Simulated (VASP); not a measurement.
# AlCu3 (Im-3m) in VASP: single point with PBE

Aim: the single point of AlCu3 with PBE.

Everything below comes from runs of VASP 6.6.1. Logs are shortened: lines on timing, memory, paths and dates and some standing lists are left out, and cuts for length are marked.

### 1 The cell of the first run

The structure is cubic, space group Im-3m (No. 229). The conventional cell has a = 4.751 Å, b = 4.751 Å, c = 4.751 Å, α = 90.00°, β = 90.00°, γ = 90.00°. Within 3.1 Å of Al (site symmetry m-3m) lie 6 Cu at 2.38 Å. Within 3.1 Å of Cu (site symmetry 4/mmm) lie 2 Al at 2.38 Å and 4 Cu at 2.38 Å.

### 2 Single point, PBE

The input, INCAR:

```
SYSTEM = AlCu3
  ALGO = Normal
  EDIFF = 1E-7
  ENCUT = 520
  GGA = PE
  ISIF = 2
  ISMEAR = 0
  LASPH = .True.
  LCHARG = .False.
  LREAL = .False.
  LWAVE = .False.
  NBANDS = 26
  NELM = 80
  PREC = Accurate
  SIGMA = 0.1
```

The input, KPOINTS:

```
k-points
0
Gamma
  6 6 6
  0 0 0
```

The input, POSCAR:

```
AlCu3
1.0
   -2.3757040700      2.3757040700      2.3757040700
    2.3757040700     -2.3757040700      2.3757040700
    2.3757040700      2.3757040700     -2.3757040700
Al Cu
1 3
Direct
    0.0000000000      0.0000000000      0.0000000000
    0.0000000000      0.5000000000      0.5000000000
    0.5000000000      0.0000000000      0.5000000000
    0.5000000000      0.5000000000      0.0000000000
```

Potentials or basis: VASP PAW PBE potentials, release 64 (Al, Cu).

The run is started by

```bash
$ cat potpaw_PBE.64/Al/POTCAR potpaw_PBE.64/Cu/POTCAR > POTCAR
$ mpirun -np 1 vasp_std > vasp.out
```

OUTCAR:

```text
SYSTEM = AlCu3
   EDIFF = 1E-7
   ENCUT = 520
   GGA = PE
   ISIF = 2
   ISMEAR = 0
   LASPH = .True.
   LREAL = .False.
   NELM = 80
   PREC = Accurate

 ion  position               nearest neighbor table
   1  0.000  0.000  0.000-   2 2.38   3 2.38   4 2.38   2 2.38   3 2.38   4 2.38
   2  0.000  0.500  0.500-   1 2.38   3 2.38   4 2.38   1 2.38   4 2.38   3 2.38
   3  0.500  0.000  0.500-   1 2.38   2 2.38   4 2.38   4 2.38   1 2.38   2 2.38
   4  0.500  0.500  0.000-   1 2.38   2 2.38   3 2.38   3 2.38   2 2.38   1 2.38

  LATTYP: Found a body centered cubic cell.
 ALAT       =     4.7514081400

  Lattice vectors:

 A1 = (  -2.3757040700,   2.3757040700,   2.3757040700)
 A2 = (   2.3757040700,  -2.3757040700,   2.3757040700)
 A3 = (   2.3757040700,   2.3757040700,  -2.3757040700)

Analysis of symmetry for initial positions (statically):
=====================================================================
 Subroutine PRICEL returns:
 Original cell was already a primitive cell.

 Routine SETGRP: Setting up the symmetry group for a
 body centered cubic supercell.

 Subroutine GETGRP returns: Found 48 space group operations
 (whereof 48 operations were pure point group operations)
 out of a pool of 48 trial point group operations.

The static configuration has the point symmetry O_h .

Analysis of symmetry for dynamics (positions and initial velocities):
=====================================================================
 Subroutine PRICEL returns:
 Original cell was already a primitive cell.

 Routine SETGRP: Setting up the symmetry group for a
 body centered cubic supercell.

 Subroutine GETGRP returns: Found 48 space group operations
 (whereof 48 operations were pure point group operations)
 out of a pool of 48 trial point group operations.

The dynamic configuration has the point symmetry O_h .

 Subroutine INISYM returns: Found 48 space group operations
 (whereof 48 operations are pure point group operations),
 and found     1 'primitive' translations

----------------------------------------------------------------------------------------

                                     Primitive cell

  volume of cell :      53.6336

[... 77 lines left out ...]
   ISPIN  =      1    spin polarized calculation?
   LNONCOLLINEAR =      F non collinear calculations
   LSORBIT =      F    spin-orbit coupling
   LASPH  =      T    aspherical Exc in radial PAW
   ENCUT  =  520.0 eV  38.22 Ry    6.18 a.u.   7.65  7.65  7.65*2*pi/ulx,y,z
   NELM   =     80;   NELMIN=  2; NELMDL= -5     # of ELM steps
   EDIFF  = 0.1E-06   stopping-criterion for ELM
   LREAL  =      F    real-space projection
   EDIFFG = 0.1E-05   stopping-criterion for IOM
   NSW    =      0    number of steps for IOM
   IBRION =     -1    ionic relax: 0-MD 1-quasi-New 2-CG
   NFREE  =      0    steps in history (QN), initial steepest desc. (CG)
   ISIF   =      2    stress and relaxation
   ISYM   =      2    0-nonsym 1-usesym 2-fastsym
   POTIM  = 0.5000    time-step for ionic-motion
   TEBEG  =    0.0;   TEEND  =   0.0 temperature during run
   PSTRESS=    0.0 pullay stress
   NELECT =      36.0000    total number of electrons
   NUPDOWN=      -1.0000    fix difference up-down
   EMIN   =  10.00;   EMAX   =-10.00  energy-range for DOS
   EFERMI =   0.00;   METHOD = LEGACY
   ISMEAR =     0;   SIGMA  =   0.10  broadening in eV -4-tet -1-fermi 0-gaus
   EFERMI_NEDOS =   21; number of points for ismear=-14 and -15
   IALGO  =     38    algorithm
   IMIX   =      4    mixing-type and parameters
     AMIX     =   0.40;   BMIX     =  1.00
     AMIX_MAG =   1.60;   BMIX_MAG =  1.00
  volume/ion in A,a.u.               =      13.41        90.48
  Fermi-wavevector in a.u.,A,eV,Ry     =   1.433387  2.708708 27.954489  2.054597
  Thomas-Fermi vector in A             =   2.552910
   LORBIT       =      0    0 simple, 1 ext, 2 COOP (PROOUT), +10 PAW based schemes
   GGA     = PE    functional components
   LHFCALC =     F    Hartree Fock is set to
   AEXX    =    0.0000 exact exchange contribution
   IVDW    =     0    specifies the selected vdW correction
   LEPSILON=     F    determine dielectric tensor
   LRPA    =     F    only Hartree local field effects (RPA)
 non-spin polarized calculation
 Gauss-broadening in eV      SIGMA  =   0.10
  energy-cutoff  :      520.00
  volume of cell :       53.63
 maximum number of plane-waves:      1481
 NGX is ok and might be reduce to    32
   NGX = 15   NGY = 15   NGZ = 15

 number of electron      35.9999996 magnetization

 Free energy of the ion-electron system (eV)
  ---------------------------------------------------
  ext. energy  EPLUGINS =         0.00000000
  ---------------------------------------------------
  free energy    TOTEN  =       -13.37640879 eV

  energy without entropy =      -13.36940614  energy(sigma->0) =      -13.37290747

 E-fermi :   7.7523     XC(G=0): -11.6948

 val. band max:        7.7285192189   @ k =   0.3333   0.3333   0.0000
 cond. band min:       7.8463563969   @ k =  -0.3333   0.3333   0.3333
 fundamental gap:      0.1178371781
 Fermi energy:         7.7523096363

 k-point     1 :       0.0000    0.0000    0.0000
  band No.  band energies     occupation
      1      -2.4183      2.00000
      2       2.6691      2.00000
      3       2.6691      2.00000
      4       2.6691      2.00000
      5       2.9304      2.00000
      6       2.9304      2.00000
[... 453 lines left out ...]
     25      19.2179      0.00000
     26      19.2180      0.00000

------------------------ aborting loop because EDIFF is reached ----------------------------------------

  FORCE on cell =-STRESS in cart. coord.  units (eV):
  Direction    XX          YY          ZZ          XY          YZ          ZX
  --------------------------------------------------------------------------------------
  -------------------------------------------------------------------------------------
  Total        3.8723399      3.8723399      3.8723399     -0.0000000     -0.0000000      0.0000000
  in kB      115.6770040    115.6770040    115.6770040     -0.0000000     -0.0000000      0.0000000
  external PRESSURE =     115.6770040 kB  Pullay stress =       0.0000000 kB

 VOLUME and BASIS-vectors are now :
 -----------------------------------------------------------------------------
  energy-cutoff  :      520.00
  volume of cell :       53.63
      direct lattice vectors                 reciprocal lattice vectors
    -2.375704070  2.375704070  2.375704070     0.000000000  0.210463924  0.210463924
     2.375704070 -2.375704070  2.375704070     0.210463924  0.000000000  0.210463924
     2.375704070  2.375704070 -2.375704070     0.210463924  0.210463924  0.000000000

 POSITION                                       TOTAL-FORCE (eV/Angst)
 -----------------------------------------------------------------------------------
      0.00000      0.00000      0.00000        -0.000000      0.000000     -0.000000
      2.37570      0.00000      0.00000         0.000000      0.000000      0.000000
      0.00000      2.37570      0.00000         0.000000     -0.000000      0.000000
      0.00000      0.00000      2.37570        -0.000000      0.000000     -0.000000
 -----------------------------------------------------------------------------------
    total drift:                               -0.000000     -0.000000      0.000000

  FREE ENERGIE OF THE ION-ELECTRON SYSTEM (eV)
  ---------------------------------------------------
  free  energy   TOTEN  =       -13.3764087943 eV

  energy  without entropy=      -13.3694061444  energy(sigma->0) =      -13.37290747
```

OSZICAR:

```text
N       E                     dE             d eps       ncg     rms          rms(c)
DAV:   1     0.254108139987E+03    0.25411E+03   -0.15376E+04   840   0.207E+03
DAV:   2     0.216858175297E+01   -0.25194E+03   -0.24198E+03   832   0.350E+02
DAV:   3    -0.165919903922E+02   -0.18761E+02   -0.17539E+02   956   0.132E+02
DAV:   4    -0.170465123514E+02   -0.45452E+00   -0.45281E+00  1198   0.237E+01
DAV:   5    -0.170563396363E+02   -0.98273E-02   -0.98265E-02  1294   0.271E+00    0.163E+01
DAV:   6    -0.165311469487E+02    0.52519E+00   -0.44320E+01   982   0.153E+02    0.112E+01
DAV:   7    -0.134101757253E+02    0.31210E+01   -0.10684E+01  1004   0.732E+01    0.803E-01
DAV:   8    -0.133998867365E+02    0.10289E-01   -0.50157E-01  1240   0.103E+01    0.118E+00
DAV:   9    -0.133764456048E+02    0.23441E-01   -0.49392E-02  1154   0.467E+00    0.921E-02
DAV:  10    -0.133765232336E+02   -0.77629E-04   -0.20240E-03  1182   0.665E-01    0.863E-02
DAV:  11    -0.133764265631E+02    0.96671E-04   -0.74210E-04  1068   0.607E-01    0.314E-02
DAV:  12    -0.133764109032E+02    0.15660E-04   -0.56901E-05  1184   0.144E-01    0.912E-03
DAV:  13    -0.133764088633E+02    0.20399E-05   -0.61510E-06  1410   0.413E-02    0.154E-03
DAV:  14    -0.133764087389E+02    0.12443E-06   -0.63651E-07  1106   0.129E-02    0.127E-03
DAV:  15    -0.133764087943E+02   -0.55383E-07   -0.26624E-08   536   0.223E-03
   1 F= -.13376409E+02 E0= -.13372907E+02  d E =-.700265E-02
```

stdout:

```text
POSCAR found type information on POSCAR AlCu
 POSCAR found :  2 types and       4 ions
 scaLAPACK will be used
 LDA part: xc-table for (Slater+PW92), standard interpolation
 POSCAR, INCAR and KPOINTS ok, starting setup
 FFT: planning ... GRIDC
 FFT: planning ... GRID_SOFT
 FFT: planning ... GRID
 WAVECAR not read
 entering main loop
```

Wall time 38 s (1 thread of Intel Xeon 8259CL, shared host); peak memory 0.18 GiB.

What came out:

- Free energy: -13.3764 eV
- Pressure: 11.6 GPa
- Band gap on the k mesh: zero (band 18 reaches 8.92 eV, above the bottom of band 19 at 5.94 eV)
